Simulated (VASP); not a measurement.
# Rh (P6_3/mmc) in VASP: relaxation of cell and atoms with PBE

Aim: the relaxation of cell and atoms of Rh with PBE.

Everything below comes from runs of VASP 6.6.1. Logs are shortened: lines on timing, memory, paths and dates and some standing lists are left out, and cuts for length are marked.

**1. The cell of the first run**

The structure is hexagonal, space group P6_3/mmc (No. 194). Conventional cell: a = 2.626 Å, b = 2.626 Å, c = 8.568 Å, α = 90.00°, β = 90.00°, γ = 120.00°. Within 3.5 Å of Rh (site symmetry -3m) lie 12 Rh at 2.62 to 2.63 Å. Within 3.5 Å of Rh (site symmetry -6m2) lie 12 Rh at 2.62 to 2.63 Å.

This isn't the form of Rh at room conditions, which is fcc.

**2. Relaxation of cell and atoms, PBE, target pressure 30 GPa, at which the enthalpy is minimised**

INCAR reads:

```
SYSTEM = Rh
PREC = Accurate ; ENCUT = 600
EDIFF = 1E-7 ; ISMEAR = 0
SIGMA = 0.1 ; LREAL = .False.
LASPH = .True. ; NELM = 100
ALGO = Fast ; ISIF = 3
LWAVE = .False. ; LCHARG = .False.
GGA = PE ; IBRION = 2
NSW = 70 ; EDIFFG = -0.008
PSTRESS = 300.0
```

KPOINTS reads:

```
regular mesh
0
Gamma
  18 18 6
  0 0 0
```

POSCAR reads:

```
Rh
1.0
    2.6262668661      0.0000000000      0.0000000000
   -1.3131334330      2.2744138232      0.0000000000
    0.0000000000      0.0000000000      8.5684427918
Rh
4
Direct
    0.0000000000      0.0000000000      0.0000000000
    0.3333333333      0.6666666667      0.2500000000
    0.0000000000      0.0000000000      0.5000000000
    0.6666666667      0.3333333333      0.7500000000
```

Potentials or basis: VASP PAW PBE potentials, release 64 (Rh_pv).

The run is started by

```bash
$ cat potpaw_PBE.64/Rh_pv/POTCAR > POTCAR
$ mpirun -np 1 vasp_std > vasp.out
```

OUTCAR:

```text
SYSTEM = Rh
   PREC = Accurate
   ENCUT = 600
   EDIFF = 1E-7
   ISMEAR = 0
   LREAL = .False.
   LASPH = .True.
   NELM = 100
   ISIF = 3
   GGA = PE
   IBRION = 2
   NSW = 70
   EDIFFG = -0.008
   PSTRESS = 300.0

 ion  position               nearest neighbor table
   1  0.000  0.000  0.000-   2 2.62   4 2.62   4 2.62   2 2.62   4 2.62   2 2.62
   2  0.333  0.667  0.250-   1 2.62   3 2.62   1 2.62   3 2.62   1 2.62   3 2.62
   3  0.000  0.000  0.500-   2 2.62   4 2.62   4 2.62   2 2.62   4 2.62   2 2.62
   4  0.667  0.333  0.750-   1 2.62   3 2.62   1 2.62   3 2.62   1 2.62   3 2.62

  LATTYP: Found a hexagonal cell.
 ALAT       =     2.6262668661
 C/A-ratio  =     3.2625941036

  Lattice vectors:

 A1 = (   2.6262668661,   0.0000000000,   0.0000000000)
 A2 = (  -1.3131334330,   2.2744138232,   0.0000000000)
 A3 = (   0.0000000000,   0.0000000000,   8.5684427918)

Analysis of symmetry for initial positions (statically):
=====================================================================
 Subroutine PRICEL returns:
 Original cell was already a primitive cell.

 Routine SETGRP: Setting up the symmetry group for a
 hexagonal supercell.

 Subroutine GETGRP returns: Found 24 space group operations
 (whereof 12 operations were pure point group operations)
 out of a pool of 24 trial point group operations.

The static configuration has the point symmetry D_3d.
 The point group associated with its full space group is D_6h.

Analysis of symmetry for dynamics (positions and initial velocities):
=====================================================================
 Subroutine PRICEL returns:
 Original cell was already a primitive cell.

 Routine SETGRP: Setting up the symmetry group for a
 hexagonal supercell.

 Subroutine GETGRP returns: Found 24 space group operations
 (whereof 12 operations were pure point group operations)
 out of a pool of 24 trial point group operations.

The dynamic configuration has the point symmetry D_3d.
 The point group associated with its full space group is D_6h.

 Subroutine INISYM returns: Found 24 space group operations
 (whereof 12 operations are pure point group operations),
 and found     1 'primitive' translations

----------------------------------------------------------------------------------------

                                     Primitive cell

  volume of cell :      51.1812

[... 99 lines left out ...]
   ISYM   =      2    0-nonsym 1-usesym 2-fastsym
   POTIM  = 0.5000    time-step for ionic-motion
   TEBEG  =    0.0;   TEEND  =   0.0 temperature during run
   PSTRESS=  300.0 pullay stress
   NELECT =      60.0000    total number of electrons
   NUPDOWN=      -1.0000    fix difference up-down
   EMIN   =  10.00;   EMAX   =-10.00  energy-range for DOS
   EFERMI =   0.00;   METHOD = LEGACY
   ISMEAR =     0;   SIGMA  =   0.10  broadening in eV -4-tet -1-fermi 0-gaus
   EFERMI_NEDOS =   21; number of points for ismear=-14 and -15
   IALGO  =     68    algorithm
   IMIX   =      4    mixing-type and parameters
     AMIX     =   0.40;   BMIX     =  1.00
     AMIX_MAG =   1.60;   BMIX_MAG =  1.00
  volume/ion in A,a.u.               =      12.80        86.35
  Fermi-wavevector in a.u.,A,eV,Ry     =   1.726190  3.262025 40.541696  2.979731
  Thomas-Fermi vector in A             =   2.801548
   LORBIT       =      0    0 simple, 1 ext, 2 COOP (PROOUT), +10 PAW based schemes
   GGA     = PE    functional components
   LHFCALC =     F    Hartree Fock is set to
   AEXX    =    0.0000 exact exchange contribution
   IVDW    =     0    specifies the selected vdW correction
   LEPSILON=     F    determine dielectric tensor
   LRPA    =     F    only Hartree local field effects (RPA)
 conjugate gradient relaxation of ions
 non-spin polarized calculation
 RMM-DIIS sequential band-by-band and
 Gauss-broadening in eV      SIGMA  =   0.10
  energy-cutoff  :      600.00
  volume of cell :       51.18
 maximum number of plane-waves:      1730
 NGX is ok and might be reduce to    24

--------------------------------------- Ionic step        1  -------------------------------------------

 number of electron      60.0000013 magnetization

 Free energy of the ion-electron system (eV)
  ---------------------------------------------------
  ext. energy  EPLUGINS =         0.00000000
  ---------------------------------------------------
  free energy    TOTEN  =       -28.52038537 eV

  energy without entropy =      -28.49412482  energy(sigma->0) =      -28.50725509

------------------------ aborting loop because EDIFF is reached ----------------------------------------

  FORCE on cell =-STRESS in cart. coord.  units (eV):
  Direction    XX          YY          ZZ          XY          YZ          ZX
  --------------------------------------------------------------------------------------
  -------------------------------------------------------------------------------------
  Total        9.8849075      9.8849075      9.9175519      0.0000000      0.0000000      0.0000000
  in kB      309.4375048    309.4375048    310.4594052      0.0000000      0.0000000      0.0000000
  external PRESSURE =       9.7781383 kB  Pullay stress =     300.0000000 kB
[... 67 lines left out ...]
--------------------------------------- Ionic step        3  -------------------------------------------

 number of electron      60.0000013 magnetization

 Free energy of the ion-electron system (eV)
  ---------------------------------------------------
  ext. energy  EPLUGINS =         0.00000000
  ---------------------------------------------------
  free energy    TOTEN  =       -28.54389413 eV

  energy without entropy =      -28.51754795  energy(sigma->0) =      -28.53072104

 E-fermi :  13.2577     XC(G=0): -14.4841

 val. band max:       13.2491751463   @ k =   0.2778   0.0556   0.3333
 cond. band min:      13.2608287385   @ k =   0.2778   0.1111   0.0000
 fundamental gap:      0.0116535921
 Fermi energy:        13.2577132560

 k-point     1 :       0.0000    0.0000    0.0000
  band No.  band energies     occupation
      1     -34.1986      2.00000
      2     -33.7488      2.00000
      3     -33.7376      2.00000
      4     -33.3971      2.00000
      5     -33.3971      2.00000
      6     -33.3457      2.00000
[... 925 lines left out ...]
     35      17.3294      0.00000
     36      20.2865      0.00000

 [... further k-points ...]

------------------------ aborting loop because EDIFF is reached ----------------------------------------

  FORCE on cell =-STRESS in cart. coord.  units (eV):
  Direction    XX          YY          ZZ          XY          YZ          ZX
  --------------------------------------------------------------------------------------
  -------------------------------------------------------------------------------------
  Total        9.6008124      9.6008124      9.6193773      0.0000000      0.0000000      0.0000000
  in kB      299.8203294    299.8203294    300.4000870      0.0000000      0.0000000      0.0000000
  external PRESSURE =       0.0135819 kB  Pullay stress =     300.0000000 kB
[... 23 lines left out ...]
  energy  without entropy=      -28.5175479455  energy(sigma->0) =      -28.53072104

  enthalpy is  TOTEN    =       -18.9373283909 eV   P V=        9.6065657436

 reached required accuracy - stopping structural energy minimisation
```

Wall time 15 min (1 thread of Intel Xeon 8259CL, shared host); peak memory 0.38 GiB.

What came out:

* Free energy: -28.5439 eV
* Relaxed volume: 12.83 Å³/atom
* Relaxed cell: a = 2.628 Å, b = 2.628 Å, c = 8.576 Å, α = 90.00°, β = 90.00°, γ = 120.00°
* Space group after relaxing (to 0.1 Å): P6_3/mmc (No. 194)
* Energy change on relaxing (the run minimises the enthalpy): -5.9 meV/atom
* Ionic steps: 3
* Pressure after relaxing: 30.0 GPa
* Band gap on the k mesh: zero (bands 30 and 31 overlap by 2.24 eV)

The path:
```csv
step,energy change (eV),largest force (eV/Å),pressure (GPa),volume (Å³)
1,0.0000,0.0000,30.98,51.18
2,-0.1040,0.0000,26.49,51.76
3,-0.0235,0.0000,30.00,51.30
```

Final structure:
```cif
data_structure
_symmetry_space_group_name_H-M 'P 1'
_symmetry_Int_Tables_number 1
_cell_length_a 2.6283
_cell_length_b 2.6283
_cell_length_c 8.5758
_cell_angle_alpha 90.000
_cell_angle_beta 90.000
_cell_angle_gamma 120.000
_cell_volume 51.30
loop_
_atom_site_label
_atom_site_type_symbol
_atom_site_fract_x
_atom_site_fract_y
_atom_site_fract_z
_atom_site_occupancy
Rh1 Rh 0.00000 0.00000 0.00000 1
Rh2 Rh 0.33333 0.66667 0.25000 1
Rh3 Rh 0.00000 0.00000 0.50000 1
Rh4 Rh 0.66667 0.33333 0.75000 1
```

Caveat: the cell is relaxed towards a set pressure, so the run minimises the enthalpy, not the energy; the highest band is partly filled, so the run has too few bands.
